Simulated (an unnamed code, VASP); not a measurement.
# InCu3O3: VASP beside the unnamed code

File INCAR:

```
SYSTEM = InCu3O3
PREC     = Accurate       ! precision mode
ENCUT    = 600            ! plane-wave cutoff, eV
EDIFF    = 1E-7           ! SCF threshold, eV
ISMEAR   = 0              ! smearing method
SIGMA    = 0.15           ! smearing width, eV
LREAL    = .FALSE.        ! projectors in reciprocal space
LASPH    = .TRUE.         ! aspherical terms in the spheres
NELM     = 200            ! most SCF steps
ALGO     = Normal         ! electronic algorithm
ISIF     = 3              ! what is computed and relaxed
LWAVE    = .FALSE.        ! write WAVECAR
LCHARG   = .FALSE.        ! write CHGCAR
ISPIN    = 2              ! spin polarisation
MAGMOM   = 0 1 1 1 0 0 0  ! initial moments
LORBIT   = 11             ! projections on sites
LMAXMIX  = 4              ! l up to which the mixer works
GGA      = PE             ! functional
IBRION   = 2              ! ionic algorithm
NSW      = 36             ! ionic steps
EDIFFG   = -0.08          ! ionic threshold
GGA_COMPAT= .FALSE.      
NELMIN   = 4
```

KPOINTS

```
Automatic mesh
0
G
  3 3 3
  0 0 0
```

File POSCAR:

```
InCu3O3
1.0
    4.8380114300      0.0000000000      0.0000000000
   -2.4190057100      4.1898408000      0.0000000000
    0.0000000000      0.0000000000      4.6509434400
In Cu O
1 3 3
Direct
    0.0000000000      0.0000000000      0.5000000000
    0.4887455600      0.5112544400      0.0000000000
    0.4887455600      0.9774911200      0.0000000000
    0.0225088800      0.5112544400      0.0000000000
    0.3333333300      0.6666666700      0.5000000000
    0.6666666700      0.3333333300      0.8638855600
    0.6666666700      0.3333333300      0.1361144400
```

Input for the unnamed code:

```yaml
crystal:
  lattice:
    - [4.83801143, 0.0, 0.0]
    - [-2.41900571, 4.1898408, 0.0]
    - [0.0, 0.0, 4.65094344]
  atoms:
    - { symbol: In, position: [0.0, 0.0, 0.5] }
    - { symbol: Cu, position: [0.48874556, 0.51125444, 0.0], spin: 1.0 }
    - { symbol: Cu, position: [0.48874556, 0.97749112, 0.0], spin: 1.0 }
    - { symbol: Cu, position: [0.02250888, 0.51125444, 0.0], spin: 1.0 }
    - { symbol: O, position: [0.33333333, 0.66666667, 0.5] }
    - { symbol: O, position: [0.66666667, 0.33333333, 0.86388556] }
    - { symbol: O, position: [0.66666667, 0.33333333, 0.13611444] }
basis:
  ecutwfc: 420
kpoints:
  mp_grid: { grid: [3, 3, 3] }
hamiltonian:
  xc: pbe
scf:
  occupations: { method: gaussian, width: 0.15 }
  lower_state_search: "off"
output:
  forces: true
  stress: true
  eigenvalues: true
  populations: true
magnetization:
  spin_polarized: true
relax:
  adjacent_minimum: "off"
  f_tol: 0.08
  max_steps: 16
  cell: { stress_tol: 0.8 }
```

Alike in both runs: task relaxation of cell and atoms; functional PBE; k mesh 3 × 3 × 3; occupations gaussian, width 0.15 eV; collinear spin.

|  | VASP | unnamed code |
| --- | --- | --- |
| version | VASP 6.6.1 | unnamed code |
| potentials or method | VASP PAW PBE potentials, release 64 (In_d, Cu, O) | scalar-relativistic, plane waves, PAW |
| plane-wave cutoff (eV) | 600 | 420 |
| valence electrons in the cell | 64 | 88 |

```tsv
	VASP	unnamed code	unnamed code less VASP
gap on the k mesh at the Fermi level, each at its own relaxed structure (eV)	0.47	0.48	+0.004
net moment per atom (μB)	0.00	0.00	0.000
relaxed volume (Å³/atom)	13.57	13.49	-0.073
relaxed length of the cell vector where the two differ most in proportion (Å)	5.525	5.501	-0.0230
```

VASP's potentials hold 64 valence electrons a cell and the unnamed code's 88, so a difference there can come from the potentials and not from the codes. The unnamed code's warnings: seeded moment not kept.

The k mesh is coarse, so the values compare programs but aren't converged.

Cost of the runs:

|  | VASP | unnamed code |
| --- | --- | --- |
| wall time | not given | 143 s |
| run on | 1 core | 1 thread |
| processor | virtual AMD Turin | Intel Xeon Platinum 8259CL (Skylake/Cascade Lake) |
| launch command | `mpirun -np 1 vasp_std > vasp.out` | `dft run input.yaml --threads 1 --pin off --max-ram 2560MiB --backend cpu --events-out ev --progress --plain --runs-dir out` |

Each time is that of a single run on a host shared with other jobs, which can slow it. The unnamed code's time covers its whole relaxation, of 16 steps. The unnamed code was a development build. These times show the scale of the cost.
